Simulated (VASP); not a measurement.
**PtS2: single point with PBEsol**

PtS2:

```
CELL_PARAMETERS angstrom
1.88066 0.80113 4.95395
-1.80325 0.82270 4.92255
0.11448 -4.34240 10.09823
ATOMIC_POSITIONS crystal
Pt 0.22116 0.89732 0.44444
Pt 0.94162 0.87917 0.05443
S 0.50658 0.46954 0.12262
S 0.22820 0.14105 0.14721
S 0.18097 0.79094 0.70826
S 0.36210 0.12424 0.65720
```

* Program: VASP 6.6.1
* Task: single point
* Functional: PBEsol
* Potentials or basis: VASP PAW PBE potentials, release 64 (Pt, S)
* Cutoff: 520 eV
* k mesh: 6 × 6 × 4
* Occupations: fermi-dirac, width 0.05 eV
* Spin: no spin polarisation
* Dipole correction: no
* Further INCAR settings: ALGO = Normal; EDIFF = 1e-06; NBANDS = 31

```json
{"Pressure": "-0.1 GPa", "Largest force": "0.045 eV/Å", "Band gap on the k mesh": "zero (bands 22 and 23 overlap by 0.41 eV)"}
```

Forces on the atoms (eV/Å):
```
Pt   0.004  0.029 -0.014
Pt  -0.007 -0.023  0.003
S    0.002 -0.019 -0.031
S   -0.001 -0.002  0.037
S   -0.005  0.021  0.040
S    0.006 -0.007 -0.035
```

Stress tensor (GPa, compression positive):
```
-0.10  0.00  0.02
 0.00 -0.13 -0.02
 0.02 -0.02 -0.20
```

Levels at points of the mesh, in eV from the Fermi level:
```
           k point  band 20  band 21  band 22  band 23  band 24  band 25
(0.00, 0.00, 0.00)    -1.13    -0.73    -0.03     0.68     0.70     1.80
(0.50, 0.00, 0.00)    -1.64    -1.24    -1.09     0.47     0.60     1.65
(0.00, 0.50, 0.00)    -1.97    -1.68    -1.37     0.57     0.98     1.54
(0.50, 0.50, 0.00)    -2.01    -1.22    -0.31     0.61     1.10     1.73
(0.00, 0.00, 0.50)    -1.01    -0.44    -0.15     0.29     0.69     1.26
(0.50, 0.00, 0.50)    -2.04    -1.68    -0.67     0.17     1.38     2.00
(0.00, 0.50, 0.50)    -1.80    -1.53    -0.95    -0.20     0.67     1.40
(0.50, 0.50, 0.50)    -1.97    -1.41     0.11     0.41     0.83     1.57
```

Wall time 4 min on 1 thread of Intel(R) Xeon(R) 6975P-C (Granite Rapids), on a shared host, peak memory 0.47 GiB.

Caveat: the PAW data sets were made with another functional, which shifts forces and pressure a little; spin-orbit coupling is left out, which moves the levels of the heavy elements.
